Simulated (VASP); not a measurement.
Set up this calculation in VASP 6.6.1, as the native input.

```yaml
Task: single point
Functional: PBE
Potentials_or_basis: VASP PAW PBE potentials, release 64 (Ga_d, Sb)
Cutoff: 520 eV
k_mesh: 18 × 18 × 18
Occupations: gaussian, width 0.15 eV
Spin: no spin polarisation
Dipole_correction: no
Further_INCAR_settings: ALGO = Normal; EDIFF = 1e-07; NBANDS = 16
```

The structure of GaSb lies in POSCAR:

```
GaSb
1.0
   -1.5994927970      2.8001765703      3.1111695802
    1.5994927970     -2.8001765703      3.1111695802
    1.5994927970      2.8001765703     -3.1111695802
Ga Sb
1 1
Direct
    0.0000000000      0.0000000000      0.0000000000
    0.5000000000      0.5000000000      0.0000000000
```

The input as run:

INCAR

```
SYSTEM = GaSb
  PREC = Accurate
  ENCUT = 520
  EDIFF = 1E-7
  ISMEAR = 0
  SIGMA = 0.15
  LREAL = .FALSE.
  LASPH = .TRUE.
  NELM = 100
  ALGO = Normal
  ISIF = 2
  LWAVE = .FALSE.
  LCHARG = .FALSE.
  GGA = PE
  NBANDS = 16
```

KPOINTS

```
regular mesh
0
G
  18 18 18
  0 0 0
```

Potentials or basis: VASP PAW PBE potentials, release 64 (Ga_d, Sb).

Command:

```console
$ cat potpaw_PBE.64/Ga_d/POTCAR potpaw_PBE.64/Sb/POTCAR > POTCAR
$ mpirun -np 1 vasp_std > vasp.out
```

Results of the run:

```
Pressure               : -5.2 GPa
Band gap on the k mesh : zero (bands 9 and 10 overlap by 3.73 eV)
```

Caveat: the cell stands under tension; spin-orbit coupling is left out, which moves the levels of the heavy elements.

Run time: 5.6 min on 1 thread of Intel(R) Xeon(R) 6975P-C (Granite Rapids), on a shared host, peak memory 0.87 GiB.
